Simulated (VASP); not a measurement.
Input of a VASP 6.6.1 run:

INCAR

```
PREC = Accurate ; ENCUT = 500
EDIFF = 1E-6 ; ISMEAR = 0
SIGMA = 0.02 ; LREAL = False
LASPH = True ; NELM = 120
ALGO = Normal ; ISIF = 2
LWAVE = False ; LCHARG = False
GGA = PE ; IVDW = 12
NBANDS = 72 ; GGA_COMPAT = False
```

Contents of KPOINTS:

```
Automatic mesh
0
Gamma
  2 6 2
```

File POSCAR:

```
Sb2S3
1.0
   11.1800182991      0.0000000000      0.0000000000
    0.0000000000      3.8452714357      0.0000000000
    0.0000000000      0.0000000000     10.9160242272
Sb S
8 12
Direct
    0.8455512300      0.7500000000      0.4658838029
    0.1544487700      0.2500000000      0.5341161971
    0.6544487700      0.2500000000      0.9658838029
    0.3455512300      0.7500000000      0.0341161971
    0.9790125468      0.2500000000      0.1738700913
    0.0209874532      0.7500000000      0.8261299087
    0.5209874532      0.7500000000      0.6738700913
    0.4790125468      0.2500000000      0.3261299087
    0.8753906844      0.7500000000      0.0587232822
    0.1246093156      0.2500000000      0.9412767178
    0.6246093156      0.2500000000      0.5587232822
    0.3753906844      0.7500000000      0.4412767178
    0.0502946802      0.7500000000      0.3731051120
    0.9497053198      0.2500000000      0.6268948880
    0.4497053198      0.2500000000      0.8731051120
    0.5502946802      0.7500000000      0.1268948880
    0.2888951687      0.2500000000      0.1938726671
    0.7111048313      0.7500000000      0.8061273329
    0.2111048313      0.7500000000      0.6938726671
    0.7888951687      0.2500000000      0.3061273329
```

Potentials or basis: VASP PAW PBE potentials, release 64 (Sb, S).

Command:

```sh
$ cat potpaw_PBE.64/Sb/POTCAR potpaw_PBE.64/S/POTCAR > POTCAR
$ mpirun -np 1 vasp_std > vasp.out
```

**Question.** Predict the band gap on the k mesh.

**Answer.** 1.21 eV.

**Question.** Estimate the largest force.

**Answer.** 0.016 eV/Å.

Forces in eV/Å, atoms in the order of the input:
```
Sb   0.000  0.000 -0.011
Sb   0.000  0.000  0.011
Sb   0.000  0.000 -0.011
Sb   0.000  0.000  0.011
Sb   0.002  0.000 -0.004
Sb  -0.002  0.000  0.004
Sb  -0.002  0.000 -0.004
Sb   0.002  0.000  0.004
S   -0.007  0.000 -0.011
S    0.007  0.000  0.011
S    0.007  0.000 -0.011
S   -0.007  0.000  0.011
S    0.005  0.000 -0.003
S   -0.005  0.000  0.003
S   -0.005  0.000 -0.003
S    0.005  0.000  0.003
S   -0.002  0.000 -0.016
S    0.002  0.000  0.016
S    0.002  0.000 -0.016
S   -0.002  0.000  0.016
```

Caveat: spin-orbit coupling is left out, which moves the levels of the heavy elements. A k mesh can miss the band edges.

Timing: the PBE+D3(BJ) single point behind this (20 atoms in its input) needed 21 min (wall time) on one MPI rank of Intel Xeon 8259CL. The host was shared, so the time is rough.
